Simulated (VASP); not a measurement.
# ScAl (Cmcm) in VASP: further runs

The runs below take ScAl through single point, with PBEsol.

Program: VASP 6.6.1. These are calculated values, not measurements. Logs are shortened: lines on timing, memory, paths and dates and some standing lists are left out, and cuts for length are marked.

**1. The cell of the first run**

It takes space group Cmcm (No. 63, orthorhombic). Conventional cell: a = 3.188 Å, b = 10.850 Å, c = 4.273 Å, α = 90.00°, β = 90.00°, γ = 90.00°. Within 3.8 Å of Sc (site symmetry m2m) lie 7 Al at 2.86 to 2.99 Å and 6 Sc at 3.19 to 3.25 Å. Al (site symmetry m2m) has 4 Al at 2.61 to 3.19 Å and 7 Sc at 2.86 to 2.99 Å within 3.4 Å.

**2. Single point, PBEsol (18.47 Å³/atom)**

INCAR reads:

```
SYSTEM = ScAl
ALGO = Fast ; EDIFF = 1E-6
ENCUT = 520 ; GGA = PS
ISIF = 2 ; ISMEAR = 0
LASPH = .True. ; LCHARG = .True.
LELF = .True. ; LREAL = .False.
LVHAR = .True. ; LWAVE = .False.
NBANDS = 22 ; NELM = 100
PREC = Accurate ; SIGMA = 0.1
```

KPOINTS reads:

```
k-points
0
Gamma
  14 14 10
  0 0 0
```

POSCAR reads:

```
ScAl
1.0
    1.5937967671     -5.4250067516      0.0000000000
    1.5937967671      5.4250067516      0.0000000000
    0.0000000000      0.0000000000      4.2733588700
Sc Al
2 2
Direct
    0.8355570534      0.1644429466      0.2500000000
    0.1644429466      0.8355570534      0.7500000000
    0.5686834786      0.4313165214      0.2500000000
    0.4313165214      0.5686834786      0.7500000000
```

Potentials or basis: VASP PAW PBE potentials, release 64 (Sc_sv, Al).

On the command line:

```
cat potpaw_PBE.64/Sc_sv/POTCAR potpaw_PBE.64/Al/POTCAR > POTCAR
mpirun -np 1 vasp_std > vasp.out
```

OUTCAR:

```text
SYSTEM = ScAl
   EDIFF = 1E-6
   ENCUT = 520
   GGA = PS
   ISIF = 2
   ISMEAR = 0
   LASPH = .True.
   LREAL = .False.
   NELM = 100
   PREC = Accurate

 ion  position               nearest neighbor table
   1  0.836  0.164  0.250-   4 2.86   4 2.86   4 2.86   4 2.86   3 2.90   3 2.99   3 2.99   2 3.25
                             2 3.25   2 3.25   2 3.25
   2  0.164  0.836  0.750-   3 2.86   3 2.86   3 2.86   3 2.86   4 2.90   4 2.99   4 2.99   1 3.25
                             1 3.25   1 3.25   1 3.25
   3  0.569  0.431  0.250-   4 2.61   4 2.61   2 2.86   2 2.86   2 2.86   2 2.86   1 2.90   1 2.99
                             1 2.99
   4  0.431  0.569  0.750-   3 2.61   3 2.61   1 2.86   1 2.86   1 2.86   1 2.86   2 2.90   2 2.99
                             2 2.99

  LATTYP: Found a base centered orthorhombic cell.
 ALAT       =     3.1875935342
 B/A-ratio  =     3.4038259228
 C/A-ratio  =     1.3406222670

  Lattice vectors:

 A1 = (   1.5937967671,  -5.4250067516,   0.0000000000)
 A2 = (   1.5937967671,   5.4250067516,   0.0000000000)
 A3 = (   0.0000000000,   0.0000000000,   4.2733588700)

Analysis of symmetry for initial positions (statically):
=====================================================================
 Subroutine PRICEL returns:
 Original cell was already a primitive cell.

 Routine SETGRP: Setting up the symmetry group for a
 base centered orthorhombic supercell.

 Subroutine GETGRP returns: Found  8 space group operations
 (whereof  4 operations were pure point group operations)
 out of a pool of  8 trial point group operations.

The static configuration has the point symmetry C_2h.
 The point group associated with its full space group is D_2h.

Analysis of symmetry for dynamics (positions and initial velocities):
=====================================================================
 Subroutine PRICEL returns:
 Original cell was already a primitive cell.

 Routine SETGRP: Setting up the symmetry group for a
 base centered orthorhombic supercell.

 Subroutine GETGRP returns: Found  8 space group operations
 (whereof  4 operations were pure point group operations)
 out of a pool of  8 trial point group operations.

The dynamic configuration has the point symmetry C_2h.
 The point group associated with its full space group is D_2h.

 Subroutine INISYM returns: Found  8 space group operations
 (whereof  4 operations are pure point group operations),
 and found     1 'primitive' translations

----------------------------------------------------------------------------------------

                                     Primitive cell

  volume of cell :      73.8980

  direct lattice vectors                    reciprocal lattice vectors
     1.593796767 -5.425006752  0.000000000     0.313716284 -0.092165784  0.000000000
     1.593796767  5.425006752  0.000000000     0.313716284  0.092165784  0.000000000
     0.000000000  0.000000000  4.273358870     0.000000000  0.000000000  0.234007962

  length of vectors
     5.654280360  5.654280360  4.273358870     0.326974676  0.326974676  0.234007962

  position of ions in fractional coordinates (direct lattice)
     0.835557053  0.164442947  0.250000000
     0.164442947  0.835557053  0.750000000
     0.568683479  0.431316521  0.250000000
     0.431316521  0.568683479  0.750000000

  ion indices of the primitive-cell ions
   primitive index   ion index
                 1           1
                 2           2
                 3           3
                 4           4

----------------------------------------------------------------------------------------

 KPOINTS: k-points

Automatic generation of k-mesh.
 Grid dimensions read from file:
 generate k-points for:   14   14   10

 Generating k-lattice:

  Cartesian coordinates                     Fractional coordinates (reciprocal lattice)
     0.022408306 -0.006583270  0.000000000     0.071428571  0.000000000  0.000000000
     0.022408306  0.006583270  0.000000000     0.000000000  0.071428571  0.000000000
     0.000000000  0.000000000  0.023400796     0.000000000  0.000000000  0.100000000

  Length of vectors
     0.023355334  0.023355334  0.023400796

  Shift w.r.t. Gamma in fractional coordinates (k-lattice)
     0.000000000  0.000000000  0.000000000

 Subroutine IBZKPT returns following result:
 ===========================================

 Found    342 irreducible k-points:

 Following reciprocal coordinates:
            Coordinates               Weight
  0.000000  0.000000  0.000000      1.000000
  0.071429  0.000000  0.000000      4.000000
  0.142857  0.000000  0.000000      4.000000
  0.214286  0.000000  0.000000      4.000000
  0.285714 -0.000000  0.000000      4.000000
  0.357143  0.000000  0.000000      4.000000
[... 16 lines left out ...]
  0.214286  0.142857  0.000000      4.000000
  0.285714  0.142857  0.000000      4.000000
 [... further k-points ...]
   k-points           NKPTS =    342   k-points in BZ     NKDIM =    342   number of bands    NBANDS=     22
   number of dos      NEDOS =    301   number of ions     NIONS =      4
   total plane-waves  NPLWV =  56448
   dimension x,y,z NGX =    42 NGY =   42 NGZ =   32
   dimension x,y,z NGXF=    84 NGYF=   84 NGZF=   64
   ions per type =               2   2
   NGX,Y,Z   is equivalent  to a cutoff of  12.35, 12.35, 12.45 a.u.
   NGXF,Y,Z  is equivalent  to a cutoff of  24.70, 24.70, 24.90 a.u.
 SYSTEM =  ScAl
   PREC   = accura    normal or accurate (medium, high low for compatibility)
   ISTART =      0    job   : 0-new  1-cont  2-samecut
   ICHARG =      2    charge: 1-file 2-atom 10-const
   ISPIN  =      1    spin polarized calculation?
   LNONCOLLINEAR =      F non collinear calculations
   LSORBIT =      F    spin-orbit coupling
   LASPH  =      T    aspherical Exc in radial PAW
   ENCUT  =  520.0 eV  38.22 Ry    6.18 a.u.  10.51 10.51  7.95*2*pi/ulx,y,z
   NELM   =    100;   NELMIN=  2; NELMDL= -5     # of ELM steps
   EDIFF  = 0.1E-05   stopping-criterion for ELM
   LREAL  =      F    real-space projection
   EDIFFG = 0.1E-04   stopping-criterion for IOM
   NSW    =      0    number of steps for IOM
   IBRION =     -1    ionic relax: 0-MD 1-quasi-New 2-CG
   NFREE  =      0    steps in history (QN), initial steepest desc. (CG)
   ISIF   =      2    stress and relaxation
   ISYM   =      2    0-nonsym 1-usesym 2-fastsym
   POTIM  = 0.5000    time-step for ionic-motion
   TEBEG  =    0.0;   TEEND  =   0.0 temperature during run
   PSTRESS=    0.0 pullay stress
   NELECT =      28.0000    total number of electrons
   NUPDOWN=      -1.0000    fix difference up-down
   EMIN   =  10.00;   EMAX   =-10.00  energy-range for DOS
   EFERMI =   0.00;   METHOD = LEGACY
   ISMEAR =     0;   SIGMA  =   0.10  broadening in eV -4-tet -1-fermi 0-gaus
   EFERMI_NEDOS =   21; number of points for ismear=-14 and -15
   IALGO  =     68    algorithm
   IMIX   =      4    mixing-type and parameters
     AMIX     =   0.40;   BMIX     =  1.00
     AMIX_MAG =   1.60;   BMIX_MAG =  1.00
  volume/ion in A,a.u.               =      18.47       124.67
  Fermi-wavevector in a.u.,A,eV,Ry     =   1.184632  2.238629 19.093763  1.403352
  Thomas-Fermi vector in A             =   2.320842
   LORBIT       =      0    0 simple, 1 ext, 2 COOP (PROOUT), +10 PAW based schemes
   GGA     = PS    functional components
   LHFCALC =     F    Hartree Fock is set to
   AEXX    =    0.0000 exact exchange contribution
   IVDW    =     0    specifies the selected vdW correction
   LEPSILON=     F    determine dielectric tensor
   LRPA    =     F    only Hartree local field effects (RPA)
 non-spin polarized calculation
 RMM-DIIS sequential band-by-band and
 Gauss-broadening in eV      SIGMA  =   0.10
  energy-cutoff  :      520.00
  volume of cell :       73.90
 maximum number of plane-waves:      2018
   NGX = 21   NGY = 21   NGZ = 15

 number of electron      28.0000006 magnetization

 Free energy of the ion-electron system (eV)
  ---------------------------------------------------
  ext. energy  EPLUGINS =         0.00000000
  ---------------------------------------------------
  free energy    TOTEN  =       -22.95931086 eV

  energy without entropy =      -22.93603046  energy(sigma->0) =      -22.94767066

 E-fermi :   5.8552     XC(G=0): -10.5324

 val. band max:        5.8539979801   @ k =   0.5000   0.1429   0.1000
 cond. band min:       5.8556047944   @ k =   0.5000   0.1429   0.4000
 fundamental gap:      0.0016068143
 Fermi energy:         5.8551850701

 k-point     1 :       0.0000    0.0000    0.0000
  band No.  band energies     occupation
      1     -42.9701      2.00000
      2     -42.9245      2.00000
      3     -21.8256      2.00000
      4     -21.8117      2.00000
      5     -21.6799      2.00000
      6     -21.6490      2.00000
[... 14 lines left out ...]
     21       9.1701      0.00000
     22       9.9483      0.00000

 k-point     2 :       0.0714    0.0000    0.0000
  band No.  band energies     occupation
      1     -42.9682      2.00000
      2     -42.9237      2.00000
      3     -21.8217      2.00000
      4     -21.8091      2.00000
      5     -21.6824      2.00000
      6     -21.6496      2.00000
[... 14 lines left out ...]
     21       9.1327      0.00000
     22      10.0143      0.00000

 k-point     3 :       0.1429    0.0000    0.0000
  band No.  band energies     occupation
      1     -42.9626      2.00000
      2     -42.9215      2.00000
      3     -21.8106      2.00000
      4     -21.8021      2.00000
      5     -21.6926      2.00000
      6     -21.6515      2.00000
[... 14 lines left out ...]
     21       9.1798      0.00000
     22       9.7691      0.00000
[... 476 lines left out ...]
 k-point    23 :       0.2143    0.1429    0.0000
  band No.  band energies     occupation
      1     -42.9346      2.00000
      2     -42.9143      2.00000
      3     -21.8056      2.00000
      4     -21.7991      2.00000
      5     -21.7498      2.00000
      6     -21.6762      2.00000
[... 14 lines left out ...]
     21       9.7506      0.00000
     22      10.2568      0.00000

 k-point    24 :       0.2857    0.1429    0.0000
  band No.  band energies     occupation
      1     -42.9259      2.00000
      2     -42.9151      2.00000
      3     -21.8293      2.00000
      4     -21.8285      2.00000
      5     -21.7268      2.00000
      6     -21.6844      2.00000
[... 14 lines left out ...]
     21      10.1906      0.00000
     22      10.3671      0.00000

 [... further k-points ...]

------------------------ aborting loop because EDIFF is reached ----------------------------------------

  FORCE on cell =-STRESS in cart. coord.  units (eV):
  Direction    XX          YY          ZZ          XY          YZ          ZX
  --------------------------------------------------------------------------------------
  -------------------------------------------------------------------------------------
  Total        2.5087808      2.5185142      2.5181005      0.0000000      0.0000000      0.0000000
  in kB       54.3927128     54.6037420     54.5947725      0.0000000      0.0000000      0.0000000
  external PRESSURE =      54.5304091 kB  Pullay stress =       0.0000000 kB

 VOLUME and BASIS-vectors are now :
 -----------------------------------------------------------------------------
  energy-cutoff  :      520.00
  volume of cell :       73.90
      direct lattice vectors                 reciprocal lattice vectors
     1.593796767 -5.425006752  0.000000000     0.313716284 -0.092165784  0.000000000
     1.593796767  5.425006752  0.000000000     0.313716284  0.092165784  0.000000000
     0.000000000  0.000000000  4.273358870     0.000000000  0.000000000  0.234007962

 POSITION                                       TOTAL-FORCE (eV/Angst)
 -----------------------------------------------------------------------------------
      1.59380     -3.64080      1.06834         0.000000      0.011197     -0.000000
      1.59380      3.64080      3.20502         0.000000     -0.011197      0.000000
      1.59380     -0.74522      1.06834         0.000000      0.001211      0.000000
      1.59380      0.74522      3.20502         0.000000     -0.001211      0.000000
 -----------------------------------------------------------------------------------
    total drift:                                0.000000     -0.000000      0.000000

  FREE ENERGIE OF THE ION-ELECTRON SYSTEM (eV)
  ---------------------------------------------------
  free  energy   TOTEN  =       -22.9593108615 eV

  energy  without entropy=      -22.9360304645  energy(sigma->0) =      -22.94767066
```

It took 15 min on 1 thread of Intel Xeon 6975P-C (Granite Rapids), shared host; peak memory 0.6 GiB.

Results:

```yaml
Free_energy: -22.9593 eV
Pressure: 5.5 GPa
Largest_force: 0.011 eV/Å
Band_gap_on_the_k_mesh: zero (bands 14 and 15 overlap by 1.58 eV)
```

Forces in eV/Å, atoms in the order of the input:
```
Sc   0.000  0.011  0.000
Sc   0.000 -0.011  0.000
Al   0.000  0.001  0.000
Al   0.000 -0.001  0.000
```

Caveat: the cell stands under pressure; the PAW data sets were made with another functional, which shifts forces and pressure a little.

(Continued in part 2 of 2.)
